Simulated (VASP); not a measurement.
# AgB2 (Cm) in VASP: single point with PBE

Aim: the single point of AgB2 with PBE.

Program: VASP 6.6.1. These are calculated values, not measurements. Logs are shortened: lines on timing, memory, paths and dates and some standing lists are left out, and cuts for length are marked.

## (1) The cell of the first run

The structure is monoclinic, space group Cm (No. 8). Conventional cell: a = 9.669 Å, b = 2.946 Å, c = 4.796 Å, α = 90.00°, β = 96.46°, γ = 90.00°. Within 3.0 Å of Ag (site symmetry m) lie 5 B at 2.29 to 2.73 Å and 6 Ag at 2.76 to 2.95 Å. Ag (site symmetry m) has 9 B at 2.38 to 3.15 Å and 6 Ag at 2.76 to 2.95 Å within 3.2 Å. B (site symmetry m) has 4 B at 1.73 to 1.77 Å and 1 Ag at 2.29 Å within 2.3 Å. B (site symmetry m) has 2 B at 1.69 to 1.70 Å within 2.2 Å. Within 2.3 Å of B (site symmetry m) lie 4 B at 1.70 to 1.77 Å. B (site symmetry m) has 4 B at 1.69 to 1.73 Å within 2.2 Å.

## (2) Single point, PBE

Contents of INCAR:

```
SYSTEM = AgB2
PREC     = Accurate       ! precision mode
ENCUT    = 520            ! plane-wave cutoff, eV
EDIFF    = 1E-6           ! SCF threshold, eV
ISMEAR   = 0              ! smearing method
SIGMA    = 0.1            ! smearing width, eV
LREAL    = .FALSE.        ! projectors in reciprocal space
LASPH    = .TRUE.         ! aspherical terms in the spheres
NELM     = 100            ! most SCF steps
ALGO     = Normal         ! electronic algorithm
ISIF     = 2              ! what is computed and relaxed
LWAVE    = .FALSE.        ! write WAVECAR
LCHARG   = .FALSE.        ! write CHGCAR
GGA      = PE             ! functional
NBANDS   = 26             ! bands
```

Contents of KPOINTS:

```
Automatic mesh
0
G
  14 14 8
  0 0 0
```

Contents of POSCAR:

```
AgB2
1.0
    4.8346556672     -1.4730031707      0.0056933829
    4.8346556672      1.4730031707      0.0056933829
   -0.5451944484      0.0000000000      4.7651330796
Ag B
2 4
Direct
    0.8518125292      0.8518125292      0.8401137053
    0.3194985655      0.3194985655      0.3162714232
    0.0317807145      0.0317807145      0.5665210801
    0.6464067003      0.6464067003      0.1015064172
    0.5679338743      0.5679338743      0.7664003520
    0.5771067185      0.5771067185      0.4091870223
```

Potentials or basis: VASP PAW PBE potentials, release 64 (Ag, B).

Started as:

```console
$ cat potpaw_PBE.64/Ag/POTCAR potpaw_PBE.64/B/POTCAR > POTCAR
$ mpirun -np 1 vasp_std > vasp.out
```

OUTCAR:

```text
SYSTEM = AgB2
   PREC = Accurate
   ENCUT = 520
   EDIFF = 1E-6
   ISMEAR = 0
   LREAL = .FALSE.
   LASPH = .TRUE.
   NELM = 100
   ISIF = 2
   GGA = PE

 ion  position               nearest neighbor table
   1  0.852  0.852  0.840-   3 2.29   4 2.47   5 2.61   5 2.61   5 2.73   2 2.76   2 2.76   2 2.90
                             2 2.90
   2  0.319  0.319  0.316-   4 2.38   4 2.38   6 2.48   3 2.70   3 2.70   1 2.76   1 2.76   6 2.85
                             6 2.85   1 2.90   1 2.90
   3  0.032  0.032  0.567-   6 1.73   6 1.73   5 1.77   5 1.77   1 2.29   2 2.70   2 2.70
   4  0.646  0.646  0.102-   6 1.69   5 1.70   2 2.38   2 2.38   1 2.47
   5  0.568  0.568  0.766-   4 1.70   6 1.73   3 1.77   3 1.77   1 2.61   1 2.61   1 2.73
   6  0.577  0.577  0.409-   4 1.69   5 1.73   3 1.73   3 1.73   2 2.48   2 2.85   2 2.85

  LATTYP: Found a base centered monoclinic cell.
 ALAT       =     9.6693180390
 B/A-ratio  =     0.3046757103
 C/A-ratio  =     0.4960246828
 COS(beta)  =    -0.1125016192

  Lattice vectors:

 A1 = (   4.8346556672,  -1.4730031707,   0.0056933829)
 A2 = (   4.8346556672,   1.4730031707,   0.0056933829)
 A3 = (  -0.5451944484,   0.0000000000,   4.7651330796)

Analysis of symmetry for initial positions (statically):
=====================================================================
 Subroutine PRICEL returns:
 Original cell was already a primitive cell.

 Routine SETGRP: Setting up the symmetry group for a
 base centered monoclinic supercell.

 Subroutine GETGRP returns: Found  2 space group operations
 (whereof  2 operations were pure point group operations)
 out of a pool of  4 trial point group operations.

The static configuration has the point symmetry C_1h.

Analysis of symmetry for dynamics (positions and initial velocities):
=====================================================================
 Subroutine PRICEL returns:
 Original cell was already a primitive cell.

 Routine SETGRP: Setting up the symmetry group for a
 base centered monoclinic supercell.

 Subroutine GETGRP returns: Found  2 space group operations
 (whereof  2 operations were pure point group operations)
 out of a pool of  4 trial point group operations.

The dynamic configuration has the point symmetry C_1h.

 Subroutine INISYM returns: Found  2 space group operations
 (whereof  2 operations are pure point group operations),
 and found     1 'primitive' translations

----------------------------------------------------------------------------------------

                                     Primitive cell

  volume of cell :      67.8786

  direct lattice vectors                    reciprocal lattice vectors
     4.834655667 -1.473003171  0.005693383     0.103406049 -0.339442582  0.011831024
     4.834655667  1.473003171  0.005693383     0.103406049  0.339442582  0.011831024
    -0.545194448  0.000000000  4.765133080    -0.000247099  0.000000000  0.209829456

  length of vectors
     5.054074216  5.054074216  4.796220413     0.355040914  0.355040914  0.209829602

  position of ions in fractional coordinates (direct lattice)
     0.851812529  0.851812529  0.840113705
     0.319498565  0.319498565  0.316271423
     0.031780715  0.031780715  0.566521080
     0.646406700  0.646406700  0.101506417
     0.567933874  0.567933874  0.766400352
     0.577106718  0.577106718  0.409187022

  ion indices of the primitive-cell ions
   primitive index   ion index
                 1           1
                 2           2
                 3           3
                 4           4
                 5           5
                 6           6

----------------------------------------------------------------------------------------

 KPOINTS: Automatic mesh

Automatic generation of k-mesh.
 Grid dimensions read from file:
 generate k-points for:   14   14    8

 Generating k-lattice:

  Cartesian coordinates                     Fractional coordinates (reciprocal lattice)
     0.007386146 -0.024245899  0.000845073     0.071428571  0.000000000  0.000000000
     0.007386146  0.024245899  0.000845073     0.000000000  0.071428571  0.000000000
    -0.000030887  0.000000000  0.026228682     0.000000000  0.000000000  0.125000000

  Length of vectors
     0.025360065  0.025360065  0.026228700

  Shift w.r.t. Gamma in fractional coordinates (k-lattice)
     0.000000000  0.000000000  0.000000000

 Subroutine IBZKPT returns following result:
 ===========================================

 Found    429 irreducible k-points:

 Following reciprocal coordinates:
            Coordinates               Weight
  0.000000  0.000000  0.000000      1.000000
  0.071429  0.000000  0.000000      4.000000
  0.142857 -0.000000  0.000000      4.000000
  0.214286 -0.000000  0.000000      4.000000
  0.285714  0.000000  0.000000      4.000000
  0.357143  0.000000  0.000000      4.000000
[... 16 lines left out ...]
  0.214286  0.142857 -0.000000      4.000000
  0.285714  0.142857  0.000000      4.000000
 [... further k-points ...]
   k-points           NKPTS =    429   k-points in BZ     NKDIM =    429   number of bands    NBANDS=     26
   number of dos      NEDOS =    301   number of ions     NIONS =      6
   total plane-waves  NPLWV =  57600
   dimension x,y,z NGX =    40 NGY =   40 NGZ =   36
   dimension x,y,z NGXF=    80 NGYF=   80 NGZF=   72
   ions per type =               2   4
   NGX,Y,Z   is equivalent  to a cutoff of  13.16, 13.16, 12.48 a.u.
   NGXF,Y,Z  is equivalent  to a cutoff of  26.31, 26.31, 24.96 a.u.
 SYSTEM =  AgB2
   PREC   = accura    normal or accurate (medium, high low for compatibility)
   ISTART =      0    job   : 0-new  1-cont  2-samecut
   ICHARG =      2    charge: 1-file 2-atom 10-const
   ISPIN  =      1    spin polarized calculation?
   LNONCOLLINEAR =      F non collinear calculations
   LSORBIT =      F    spin-orbit coupling
   LASPH  =      T    aspherical Exc in radial PAW
   ENCUT  =  520.0 eV  38.22 Ry    6.18 a.u.   9.40  9.40  8.92*2*pi/ulx,y,z
   NELM   =    100;   NELMIN=  2; NELMDL= -5     # of ELM steps
   EDIFF  = 0.1E-05   stopping-criterion for ELM
   LREAL  =      F    real-space projection
   EDIFFG = 0.1E-04   stopping-criterion for IOM
   NSW    =      0    number of steps for IOM
   IBRION =     -1    ionic relax: 0-MD 1-quasi-New 2-CG
   NFREE  =      0    steps in history (QN), initial steepest desc. (CG)
   ISIF   =      2    stress and relaxation
   ISYM   =      2    0-nonsym 1-usesym 2-fastsym
   POTIM  = 0.5000    time-step for ionic-motion
   TEBEG  =    0.0;   TEEND  =   0.0 temperature during run
   PSTRESS=    0.0 pullay stress
   NELECT =      34.0000    total number of electrons
   NUPDOWN=      -1.0000    fix difference up-down
   EMIN   =  10.00;   EMAX   =-10.00  energy-range for DOS
   EFERMI =   0.00;   METHOD = LEGACY
   ISMEAR =     0;   SIGMA  =   0.10  broadening in eV -4-tet -1-fermi 0-gaus
   EFERMI_NEDOS =   21; number of points for ismear=-14 and -15
   IALGO  =     38    algorithm
   IMIX   =      4    mixing-type and parameters
     AMIX     =   0.40;   BMIX     =  1.00
     AMIX_MAG =   1.60;   BMIX_MAG =  1.00
  volume/ion in A,a.u.               =      11.31        76.34
  Fermi-wavevector in a.u.,A,eV,Ry     =   1.300140  2.456909 22.998809  1.690365
  Thomas-Fermi vector in A             =   2.431359
   LORBIT       =      0    0 simple, 1 ext, 2 COOP (PROOUT), +10 PAW based schemes
   GGA     = PE    functional components
   LHFCALC =     F    Hartree Fock is set to
   AEXX    =    0.0000 exact exchange contribution
   IVDW    =     0    specifies the selected vdW correction
   LEPSILON=     F    determine dielectric tensor
   LRPA    =     F    only Hartree local field effects (RPA)
 non-spin polarized calculation
 Gauss-broadening in eV      SIGMA  =   0.10
  energy-cutoff  :      520.00
  volume of cell :       67.88
 maximum number of plane-waves:      1847
 NGX is ok and might be reduce to    40

 number of electron      34.0000000 magnetization

 Free energy of the ion-electron system (eV)
  ---------------------------------------------------
  ext. energy  EPLUGINS =         0.00000000
  ---------------------------------------------------
  free energy    TOTEN  =       -29.48539728 eV

  energy without entropy =      -29.48061534  energy(sigma->0) =      -29.48300631

 E-fermi :   6.8846     XC(G=0): -11.6001

 val. band max:        6.8810363082   @ k =  -0.0714  -0.0000   0.3750
 cond. band min:       6.8925924646   @ k =   0.4286   0.4286   0.1250
 fundamental gap:      0.0115561564
 Fermi energy:         6.8845885427

 k-point     1 :       0.0000    0.0000    0.0000
  band No.  band energies     occupation
      1      -6.3481      2.00000
      2      -1.5150      2.00000
      3      -0.9546      2.00000
      4      -0.1019      2.00000
      5       0.4645      2.00000
      6       0.7598      2.00000
[... 18 lines left out ...]
     25      14.8720      0.00000
     26      16.9775      0.00000

 k-point     2 :       0.0714    0.0000    0.0000
  band No.  band energies     occupation
      1      -6.2810      2.00000
      2      -1.4895      2.00000
      3      -0.8927      2.00000
      4      -0.0264      2.00000
      5       0.5260      2.00000
      6       0.8029      2.00000
[... 18 lines left out ...]
     25      14.4772      0.00000
     26      17.1775      0.00000

 k-point     3 :       0.1429   -0.0000    0.0000
  band No.  band energies     occupation
      1      -6.0820      2.00000
      2      -1.4150      2.00000
      3      -0.7084      2.00000
      4       0.1776      2.00000
      5       0.6909      2.00000
      6       0.8948      2.00000
[... 572 lines left out ...]
 k-point    23 :       0.2143    0.1429   -0.0000
  band No.  band energies     occupation
      1      -6.2018      2.00000
      2      -1.7860      2.00000
      3      -0.7468      2.00000
      4       0.1286      2.00000
      5       0.4767      2.00000
      6       0.9616      2.00000
[... 18 lines left out ...]
     25      14.3392      0.00000
     26      17.1200      0.00000

 k-point    24 :       0.2857    0.1429    0.0000
  band No.  band energies     occupation
      1      -5.9859      2.00000
      2      -1.7360      2.00000
      3      -0.5130      2.00000
      4       0.3040      2.00000
      5       0.6300      2.00000
      6       0.9589      2.00000
[... 18 lines left out ...]
     25      14.6786      0.00000
     26      17.0064      0.00000

 [... further k-points ...]

------------------------ aborting loop because EDIFF is reached ----------------------------------------

  FORCE on cell =-STRESS in cart. coord.  units (eV):
  Direction    XX          YY          ZZ          XY          YZ          ZX
  --------------------------------------------------------------------------------------
  -------------------------------------------------------------------------------------
  Total       -0.0475514     -0.0438082     -0.0571422      0.0000000      0.0000000     -0.0019922
  in kB       -1.1223825     -1.0340303     -1.3487597      0.0000000      0.0000000     -0.0470230
  external PRESSURE =      -1.1683908 kB  Pullay stress =       0.0000000 kB

 VOLUME and BASIS-vectors are now :
 -----------------------------------------------------------------------------
  energy-cutoff  :      520.00
  volume of cell :       67.88
      direct lattice vectors                 reciprocal lattice vectors
     4.834655667 -1.473003171  0.005693383     0.103406049 -0.339442582  0.011831024
     4.834655667  1.473003171  0.005693383     0.103406049  0.339442582  0.011831024
    -0.545194448  0.000000000  4.765133080    -0.000247099  0.000000000  0.209829456

 POSITION                                       TOTAL-FORCE (eV/Angst)
 -----------------------------------------------------------------------------------
      7.77842      0.00000      4.01295        -0.008035      0.000000      0.012945
      2.91690      0.00000      1.51071         0.005224      0.000000     -0.004864
     -0.00157      0.00000      2.69991         0.002725      0.000000      0.000768
      6.19497      0.00000      0.49105        -0.008983      0.000000     -0.004151
      5.07369      0.00000      3.65847         0.003058      0.000000     -0.000278
      5.35714      0.00000      1.95640         0.006011      0.000000     -0.004420
 -----------------------------------------------------------------------------------
    total drift:                                0.000060     -0.000000     -0.000089

  FREE ENERGIE OF THE ION-ELECTRON SYSTEM (eV)
  ---------------------------------------------------
  free  energy   TOTEN  =       -29.4853972838 eV

  energy  without entropy=      -29.4806153366  energy(sigma->0) =      -29.48300631
```

Wall time 9.9 min (1 thread of Intel Xeon Platinum 8124M at 3.00GHz (Skylake/Cascade Lake), shared host); peak memory 0.71 GiB.

What came out:

* Free energy: -29.4854 eV
* Pressure: -0.1 GPa
* Largest force: 0.015 eV/Å
* Band gap on the k mesh: zero (bands 17 and 18 overlap by 1.29 eV)

Forces on the atoms (eV/Å):
```
Ag  -0.008  0.000  0.013
Ag   0.005  0.000 -0.005
B    0.003  0.000  0.001
B   -0.009  0.000 -0.004
B    0.003  0.000  0.000
B    0.006  0.000 -0.004
```

Levels at points of the mesh, in eV from the Fermi level:
| k point | band 14 | band 15 | band 16 | band 17 | band 18 | band 19 | band 20 | band 21 |
| --- | --- | --- | --- | --- | --- | --- | --- | --- |
| (0.00, 0.00, 0.00) | -3.23 | -2.52 | -2.48 | -1.39 | 1.33 | 3.24 | 4.27 | 5.26 |
| (0.50, 0.00, 0.00) | -3.23 | -2.45 | -2.01 | -1.33 | 0.17 | 1.85 | 2.39 | 3.69 |
| (0.50, 0.50, 0.00) | -3.40 | -2.97 | -2.32 | -0.27 | 3.38 | 3.69 | 4.58 | 5.04 |
| (0.00, 0.00, 0.50) | -3.29 | -2.62 | -2.40 | -1.60 | -0.22 | 1.73 | 2.77 | 5.47 |
| (0.50, 0.00, 0.50) | -3.45 | -2.80 | -2.16 | -0.73 | 0.62 | 1.14 | 2.25 | 4.60 |
| (0.50, 0.50, 0.50) | -4.21 | -3.09 | -2.66 | 0.42 | 2.38 | 2.98 | 3.98 | 4.62 |
